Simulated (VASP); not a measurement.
# InAs in VASP: relaxation of the atoms with r2SCAN

Aim: the relaxation of the atoms of InAs with r2SCAN.

Everything below comes from runs of VASP 6.6.1. Logs are shortened: lines on timing, memory, paths and dates and some standing lists are left out, and cuts for length are marked.

## Step 1: The cell of the first run

The cell holds a slab with vacuum, 6 atoms: a = 4.320 Å, b = 6.109 Å, c = 20.320 Å, α = 90.00°, β = 90.00°, γ = 90.00°.

## Step 2: Relaxation of the atoms, r2SCAN

POSCAR

```
InAs
1.0
    4.3199525910      0.0000000000      0.0000000000
    0.0000000000      6.1093355429      0.0000000000
    0.0000000000      0.0000000000     20.3200000000
In As
3 3
Direct
    0.2500000000      0.1250000000      0.3937019540
    0.7500000000      0.6250000000      0.5000000000
    0.2500000000      0.1250000000      0.6062980460
    0.7500000000      0.8750000000      0.3937019540
    0.2500000000      0.3750000000      0.5000000000
    0.7500000000      0.8750000000      0.6062980460
```

INCAR.step1

```
SYSTEM = InAs
PREC     = Accurate       ! precision mode
ENCUT    = 520            ! plane-wave cutoff, eV
ISMEAR   = -1             ! smearing method
SIGMA    = 0.02           ! smearing width, eV
LREAL    = .False.        ! projectors in reciprocal space
LASPH    = .True.         ! aspherical terms in the spheres
NELM     = 80             ! most SCF steps
LDIPOL   = .True.       
IDIPOL   = 3            
DIPOL    = 0.5 0.5 0.500
GGA      = PE             ! functional
ALGO     = Normal         ! electronic algorithm
EDIFF    = 1E-4           ! SCF threshold, eV
LWAVE    = .True.         ! write WAVECAR
LCHARG   = .False.        ! write CHGCAR
KPAR     = 4
```

INCAR.step2

```
SYSTEM = InAs
PREC     = Accurate       ! precision mode
ENCUT    = 520            ! plane-wave cutoff, eV
EDIFF    = 1E-6           ! SCF threshold, eV
ISMEAR   = -1             ! smearing method
SIGMA    = 0.02           ! smearing width, eV
LREAL    = .False.        ! projectors in reciprocal space
LASPH    = .True.         ! aspherical terms in the spheres
NELM     = 80             ! most SCF steps
ALGO     = Normal         ! electronic algorithm
ISIF     = 2              ! what is computed and relaxed
LWAVE    = .False.        ! write WAVECAR
LCHARG   = .False.        ! write CHGCAR
LDIPOL   = .True.       
IDIPOL   = 3            
DIPOL    = 0.5 0.5 0.500
METAGGA  = R2SCAN         ! meta-GGA
LMIXTAU  = .True.       
IBRION   = 2              ! ionic algorithm
NSW      = 60             ! ionic steps
EDIFFG   = -0.01          ! ionic threshold
ISTART   = 1            
KPAR     = 4
```

KPOINTS

```
Automatic mesh
0
Gamma
  6 4 1
  0 0 0
```

Potentials or basis: VASP PAW PBE potentials, release 64 (In_d, As).

The run is started by

```
cat potpaw_PBE.64/In_d/POTCAR potpaw_PBE.64/As/POTCAR > POTCAR
cp INCAR.step1 INCAR
mpirun -np 4 vasp_std > vasp.out
cp INCAR.step2 INCAR
mpirun -np 4 vasp_std > vasp.out
```

OUTCAR:

```text
SYSTEM = InAs
   PREC = Accurate
   ENCUT = 520
   EDIFF = 1E-6
   ISMEAR = -1
   LREAL = .False.
   LASPH = .True.
   NELM = 80
   ISIF = 2
   METAGGA = R2SCAN
   IBRION = 2
   NSW = 60
   EDIFFG = -0.01
   ISTART = 1

 ion  position               nearest neighbor table
   1  0.250  0.125  0.394-   5 2.65   4 2.65   4 2.65
   2  0.750  0.625  0.500-   4 2.65   6 2.65   5 2.65   5 2.65
   3  0.250  0.125  0.606-   5 2.65   6 2.65   6 2.65
   4  0.750  0.875  0.394-   2 2.65   1 2.65   1 2.65
   5  0.250  0.375  0.500-   1 2.65   3 2.65   2 2.65   2 2.65
   6  0.750  0.875  0.606-   2 2.65   3 2.65   3 2.65

  LATTYP: Found a simple orthorhombic cell.
 ALAT       =     4.3199525910
 B/A-ratio  =     1.4142135623
 C/A-ratio  =     4.7037553242

  Lattice vectors:

 A1 = (   4.3199525910,   0.0000000000,   0.0000000000)
 A2 = (   0.0000000000,   6.1093355429,   0.0000000000)
 A3 = (   0.0000000000,   0.0000000000,  20.3200000000)

Analysis of symmetry for initial positions (statically):
=====================================================================
 Subroutine PRICEL returns:
 Original cell was already a primitive cell.

 Routine SETGRP: Setting up the symmetry group for a
 simple orthorhombic supercell.

 Subroutine GETGRP returns: Found  4 space group operations
 (whereof  2 operations were pure point group operations)
 out of a pool of  8 trial point group operations.

The static configuration has the point symmetry C_1h.
 The point group associated with its full space group is C_2v.

Analysis of symmetry for dynamics (positions and initial velocities):
=====================================================================
 Subroutine PRICEL returns:
 Original cell was already a primitive cell.

 Routine SETGRP: Setting up the symmetry group for a
 simple orthorhombic supercell.

 Subroutine GETGRP returns: Found  4 space group operations
 (whereof  2 operations were pure point group operations)
 out of a pool of  8 trial point group operations.

The dynamic configuration has the point symmetry C_1h.
 The point group associated with its full space group is C_2v.

 Subroutine INISYM returns: Found  4 space group operations
 (whereof  2 operations are pure point group operations),
 and found     1 'primitive' translations

----------------------------------------------------------------------------------------

                                     Primitive cell

  volume of cell :     536.2863

  direct lattice vectors                    reciprocal lattice vectors
     4.319952591  0.000000000  0.000000000     0.231484022  0.000000000  0.000000000
     0.000000000  6.109335543  0.000000000     0.000000000  0.163683922  0.000000000
     0.000000000  0.000000000 20.320000000     0.000000000  0.000000000  0.049212598

  length of vectors
     4.319952591  6.109335543 20.320000000     0.231484022  0.163683922  0.049212598

  position of ions in fractional coordinates (direct lattice)
     0.250000000  0.125000000  0.393701954
     0.750000000  0.625000000  0.500000000
     0.250000000  0.125000000  0.606298046
     0.750000000  0.875000000  0.393701954
     0.250000000  0.375000000  0.500000000
     0.750000000  0.875000000  0.606298046

  ion indices of the primitive-cell ions
   primitive index   ion index
                 1           1
                 2           2
                 3           3
                 4           4
                 5           5
                 6           6

----------------------------------------------------------------------------------------

 KPOINTS: Automatic mesh

Automatic generation of k-mesh.
 Grid dimensions read from file:
 generate k-points for:    6    4    1

 Generating k-lattice:

  Cartesian coordinates                     Fractional coordinates (reciprocal lattice)
     0.038580670  0.000000000  0.000000000     0.166666667  0.000000000  0.000000000
     0.000000000  0.040920980  0.000000000     0.000000000  0.250000000  0.000000000
     0.000000000  0.000000000  0.049212598     0.000000000  0.000000000  1.000000000

  Length of vectors
     0.038580670  0.040920980  0.049212598

  Shift w.r.t. Gamma in fractional coordinates (k-lattice)
     0.000000000  0.000000000  0.000000000

 Subroutine IBZKPT returns following result:
 ===========================================

 Found     12 irreducible k-points:

 Following reciprocal coordinates:
            Coordinates               Weight
  0.000000  0.000000  0.000000      1.000000
  0.166667  0.000000  0.000000      2.000000
  0.333333  0.000000  0.000000      2.000000
  0.500000  0.000000  0.000000      1.000000
  0.000000  0.250000  0.000000      2.000000
  0.166667  0.250000  0.000000      4.000000
  0.333333  0.250000  0.000000      4.000000
  0.500000  0.250000  0.000000      2.000000
  0.000000  0.500000  0.000000      1.000000
  0.166667  0.500000  0.000000      2.000000
  0.333333  0.500000  0.000000      2.000000
  0.500000  0.500000  0.000000      1.000000
   k-points           NKPTS =     12   k-points in BZ     NKDIM =     12   number of bands    NBANDS=     32
   number of dos      NEDOS =    301   number of ions     NIONS =      6
   total plane-waves  NPLWV = 245760
   dimension x,y,z NGX =    32 NGY =   48 NGZ =  160
   dimension x,y,z NGXF=    64 NGYF=   96 NGZF=  320
   ions per type =               3   3
   NGX,Y,Z   is equivalent  to a cutoff of  12.31, 13.06, 13.09 a.u.
   NGXF,Y,Z  is equivalent  to a cutoff of  24.63, 26.12, 26.18 a.u.
 SYSTEM =  InAs
   PREC   = accura    normal or accurate (medium, high low for compatibility)
   ISTART =      1    job   : 0-new  1-cont  2-samecut
   ICHARG =      0    charge: 1-file 2-atom 10-const
   ISPIN  =      1    spin polarized calculation?
   LNONCOLLINEAR =      F non collinear calculations
   LSORBIT =      F    spin-orbit coupling
   LASPH  =      T    aspherical Exc in radial PAW
   ENCUT  =  520.0 eV  38.22 Ry    6.18 a.u.   8.03 11.36 37.78*2*pi/ulx,y,z
   NELM   =     80;   NELMIN=  2; NELMDL=  0     # of ELM steps
   EDIFF  = 0.1E-05   stopping-criterion for ELM
   LREAL  =      F    real-space projection
   EDIFFG = -.1E-01   stopping-criterion for IOM
   NSW    =     60    number of steps for IOM
   IBRION =      2    ionic relax: 0-MD 1-quasi-New 2-CG
   NFREE  =      1    steps in history (QN), initial steepest desc. (CG)
   ISIF   =      2    stress and relaxation
   ISYM   =      2    0-nonsym 1-usesym 2-fastsym
   POTIM  = 0.5000    time-step for ionic-motion
   TEBEG  =    0.0;   TEEND  =   0.0 temperature during run
   PSTRESS=    0.0 pullay stress
   NELECT =      54.0000    total number of electrons
   NUPDOWN=      -1.0000    fix difference up-down
   EMIN   =  10.00;   EMAX   =-10.00  energy-range for DOS
   EFERMI =   0.00;   METHOD = LEGACY
   ISMEAR =    -1;   SIGMA  =   0.02  broadening in eV -4-tet -1-fermi 0-gaus
   EFERMI_NEDOS =   21; number of points for ismear=-14 and -15
   IALGO  =     38    algorithm
   IMIX   =      4    mixing-type and parameters
     AMIX     =   0.40;   BMIX     =  1.00
     AMIX_MAG =   1.60;   BMIX_MAG =  1.00
  volume/ion in A,a.u.               =      89.38       603.17
  Fermi-wavevector in a.u.,A,eV,Ry     =   0.761624  1.439260  7.892343  0.580071
  Thomas-Fermi vector in A             =   1.860905
   LORBIT       =      0    0 simple, 1 ext, 2 COOP (PROOUT), +10 PAW based schemes
   METAGGA = R2SCAN    functional components
   LHFCALC =     F    Hartree Fock is set to
   AEXX    =    0.0000 exact exchange contribution
   IVDW    =     0    specifies the selected vdW correction
   LEPSILON=     F    determine dielectric tensor
   LRPA    =     F    only Hartree local field effects (RPA)
 conjugate gradient relaxation of ions
 non-spin polarized calculation
  energy-cutoff  :      520.00
  volume of cell :      536.29
 maximum number of plane-waves:     14492
   NGX = 17   NGY = 23   NGZ = 75

--------------------------------------- Ionic step        1  -------------------------------------------

 number of electron      54.0000000 magnetization

 Free energy of the ion-electron system (eV)
  ---------------------------------------------------
  ext. energy  EPLUGINS =         0.00000000
  ---------------------------------------------------
  free energy    TOTEN  =      -110.95167420 eV

  energy without entropy =     -110.94815366  energy(sigma->0) =     -110.94991393

------------------------ aborting loop because EDIFF is reached ----------------------------------------

  FORCE on cell =-STRESS in cart. coord.  units (eV):
  Direction    XX          YY          ZZ          XY          YZ          ZX
  --------------------------------------------------------------------------------------
  -------------------------------------------------------------------------------------
  Total       -2.3764857     -3.0606365      1.8866188      0.0000000      0.0000000      0.0000000
  in kB       -7.0998492     -9.1437780      5.6363518      0.0000000      0.0000000      0.0000000
  external PRESSURE =      -3.5357585 kB  Pullay stress =       0.0000000 kB
[... 101 lines left out ...]
  FREE ENERGIE OF THE ION-ELECTRON SYSTEM (eV)
  ---------------------------------------------------
  free  energy   TOTEN  =      -111.7533710661 eV

  energy  without entropy=     -111.7533710661  energy(sigma->0) =     -111.75337107

 vacuum level on the upper side and lower side of the slab       (xc-potential included)         0.000         0.000

[... ionic steps 4 to 10 ...]

--------------------------------------- Ionic step       11  -------------------------------------------

 number of electron      54.0000003 magnetization

------------------------ aborting loop because EDIFF is reached ----------------------------------------
[... 75 lines left out ...]
--------------------------------------- Ionic step       13  -------------------------------------------

 number of electron      54.0000004 magnetization

 dipolmoment           0.000000      0.000000      0.000000 electrons x Angstroem

 Free energy of the ion-electron system (eV)
  ---------------------------------------------------
  ext. energy  EPLUGINS =         0.00000000
  ---------------------------------------------------
  free energy    TOTEN  =      -112.16288420 eV

  energy without entropy =     -112.16288420  energy(sigma->0) =     -112.16288420

 E-fermi :  -1.8851     XC(G=0):  -3.5501

 val. band max:       -2.2510185714   @ k =   0.0000   0.0000   0.0000
 cond. band min:      -1.5189442330   @ k =   0.5000   0.0000   0.0000
 fundamental gap:      0.7320743383
 Fermi energy:        -1.8850875271

 k-point     1 :       0.0000    0.0000    0.0000
  band No.  band energies     occupation
      1     -17.2308      2.00000
      2     -17.1732      2.00000
      3     -17.1648      2.00000
      4     -17.0395      2.00000
      5     -17.0372      2.00000
      6     -17.0318      2.00000
[... 409 lines left out ...]
     31       0.9006      0.00000
     32       1.5242      0.00000

------------------------ aborting loop because EDIFF is reached ----------------------------------------

 vacuum level on the upper side and lower side of the slab       (xc-potential included)        -0.006        -0.006

  FORCE on cell =-STRESS in cart. coord.  units (eV):
  Direction    XX          YY          ZZ          XY          YZ          ZX
  --------------------------------------------------------------------------------------
  -------------------------------------------------------------------------------------
  Total       -2.2671280     -1.8582902     -0.0470183      0.0000000      0.0000000      0.0000000
  in kB       -6.7731386     -5.5517186     -0.1404691      0.0000000      0.0000000      0.0000000
  external PRESSURE =      -4.1551088 kB  Pullay stress =       0.0000000 kB
[... 21 lines left out ...]
  FREE ENERGIE OF THE ION-ELECTRON SYSTEM (eV)
  ---------------------------------------------------
  free  energy   TOTEN  =      -112.1628841996 eV

  energy  without entropy=     -112.1628841988  energy(sigma->0) =     -112.16288420

 reached required accuracy - stopping structural energy minimisation

 vacuum level on the upper side and lower side of the slab         2.869         2.869
```

Wall time 53 min (4 MPI ranks of AMD EPYC 7R43 (Zen 3), shared host); peak memory 0.8 GiB.

What came out:

```
Free energy                  : -112.1629 eV
Energy gained by relaxing    : 201.9 meV/atom
Ionic steps                  : 13
Largest force after relaxing : 0.004 eV/Å
Band gap on the k mesh       : 0.73 eV (least direct gap 1.15 eV)
```

Forces on the atoms (eV/Å):
```
In   0.000  0.001  0.002
In   0.000 -0.004  0.000
In   0.000  0.001 -0.002
As   0.000  0.003 -0.003
As   0.000 -0.004  0.000
As   0.000  0.003  0.003
```

The path:
```tsv
step	energy change (eV)	largest force (eV/Å)	pressure (GPa)
1	0.0000	1.3368	-0.35
2	-0.3394	1.1391	-0.35
3	-0.8017	1.1948	-0.24
4	-1.0713	0.6333	-0.57
5	-1.1289	0.5187	-0.78
6	-1.1699	0.3538	-0.71
7	-1.1997	0.2009	-0.56
8	-1.2064	0.1178	-0.52
9	-1.2074	0.1349	-0.50
10	-1.2107	0.0390	-0.45
11	-1.2109	0.0425	-0.43
12	-1.2112	0.0173	-0.41
13	-1.2112	0.0039	-0.42
```

Final structure:
```yaml
crystal:
  lattice:
    - [4.31995, 0.00000, 0.00000]
    - [0.00000, 6.10934, 0.00000]
    - [0.00000, 0.00000, 20.32000]
  atoms:
    - { symbol: In, position: [0.25000, 0.08945, 0.41236] }
    - { symbol: In, position: [0.75000, 0.67031, 0.50000] }
    - { symbol: In, position: [0.25000, 0.08945, 0.58764] }
    - { symbol: As, position: [0.75000, 0.86996, 0.38159] }
    - { symbol: As, position: [0.25000, 0.41086, 0.50000] }
    - { symbol: As, position: [0.75000, 0.86996, 0.61841] }
```

Caveat: semilocal functionals underestimate gaps, and a narrow one can read as zero; the PAW data sets were made with another functional, which shifts forces and pressure a little; spin-orbit coupling is left out, which moves the levels of the heavy elements.
